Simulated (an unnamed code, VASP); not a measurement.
## One calculation of Sr, two programs

Contents of INCAR:

```
PREC = Accurate ; ENCUT = 520
EDIFF = 1E-6 ; ISMEAR = 0
SIGMA = 0.05 ; LREAL = False
LASPH = True ; NELM = 60
ALGO = Normal ; ISIF = 2
LWAVE = False ; LCHARG = True
GGA = PE ; LELF = True
LVHAR = True ; NBANDS = 11
```

Contents of KPOINTS:

```
Automatic mesh
0
Gamma
  6 6 6
```

Contents of POSCAR:

```
Sr
1.0
    0.0000000000      3.0400000000      3.0400000000
    3.0400000000      0.0000000000      3.0400000000
    3.0400000000      3.0400000000      0.0000000000
Sr
1
Direct
    0.0000000000      0.0000000000      0.0000000000
```

Input for the unnamed code:

```yaml
crystal:
  lattice:
    - [0.0, 3.04, 3.04]
    - [3.04, 0.0, 3.04]
    - [3.04, 3.04, 0.0]
  atoms:
    - { symbol: Sr, position: [0.0, 0.0, 0.0] }
basis:
  ecutwfc: 420
  ecutrho_ratio: 4
kpoints:
  mp_grid: { grid: [6, 6, 6] }
hamiltonian:
  xc: pbe
scf:
  occupations: { method: gaussian, width: 0.05 }
output:
  forces: true
  stress: true
  eigenvalues: true
```

Alike in both runs: task single point; functional PBE; k mesh 6 × 6 × 6; occupations gaussian, width 0.05 eV; no spin polarisation.

```csv
,VASP,unnamed code
version,VASP 6.6.1,unnamed code
potentials or method,"VASP PAW PBE potentials, release 64 (Sr_sv)","scalar-relativistic, plane waves, PAW"
plane-wave cutoff (eV),520,420
valence electrons in the cell,10,10
```

```tsv
	VASP	unnamed code	unnamed code less VASP
gap on the k mesh at the Fermi level (eV)	0.04	0.04	0.000
least direct gap on the mesh (eV)	0.04	0.04	0.000
pressure (GPa)	-0.3	-0.3	-0.01
```
